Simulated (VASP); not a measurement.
A run of VASP 6.6.1 is set up as follows.

File INCAR:

```
  PREC = Accurate
  ENCUT = 600
  EDIFF = 1E-7
  ISMEAR = 0
  SIGMA = 0.15
  LREAL = False
  LASPH = True
  NELM = 120
  ALGO = Normal
  ISIF = 3
  LWAVE = False
  LCHARG = False
  GGA = PE
  IBRION = 2
  NSW = 36
  EDIFFG = -0.08
  GGA_COMPAT = False
  NELMIN = 4
```

KPOINTS

```
regular mesh
0
Gamma
  3 3 3
```

Contents of POSCAR:

```
BaHf2O5
1.0
    0.0000000000      4.1211017500      4.1211017500
    4.1211017500      0.0000000000      4.1211017500
    4.1211017500      4.1211017500      0.0000000000
Ba Hf O
1 2 5
Direct
    0.0000000000      0.0000000000      0.0000000000
    0.2500000000      0.2500000000      0.2500000000
    0.7500000000      0.7500000000      0.7500000000
    0.6205818700      0.6205818700      0.6205818700
    0.6205818700      0.6205818700      0.1382543900
    0.6205818700      0.1382543900      0.6205818700
    0.1382543900      0.6205818700      0.6205818700
    0.5000000000      0.5000000000      0.5000000000
```

Potentials or basis: VASP PAW PBE potentials, release 64 (Ba_sv, Hf_pv, O).

Launch:

```bash
$ cat potpaw_PBE.64/Ba_sv/POTCAR potpaw_PBE.64/Hf_pv/POTCAR potpaw_PBE.64/O/POTCAR > POTCAR
$ mpirun -np 1 vasp_std > vasp.out
```

(1) Estimate the relaxed volume.

(2) What does it give for the relaxed cell?

Answers

(1) 21.68 Å³/atom.

(2) a = 6.260 Å, b = 6.260 Å, c = 6.260 Å, α = 60.00°, β = 60.00°, γ = 60.00°.

Caveat: the k points lie up to 0.41 Å⁻¹ apart in the final cell; the volume moved by over 15 % at a fixed basis, so the end points are rough.

Time and hardware: the PBE cell relaxation behind this (8 atoms in its input) took 3.9 min of wall time on one MPI rank of Intel Xeon 8481C. The host was shared, so the time is rough.
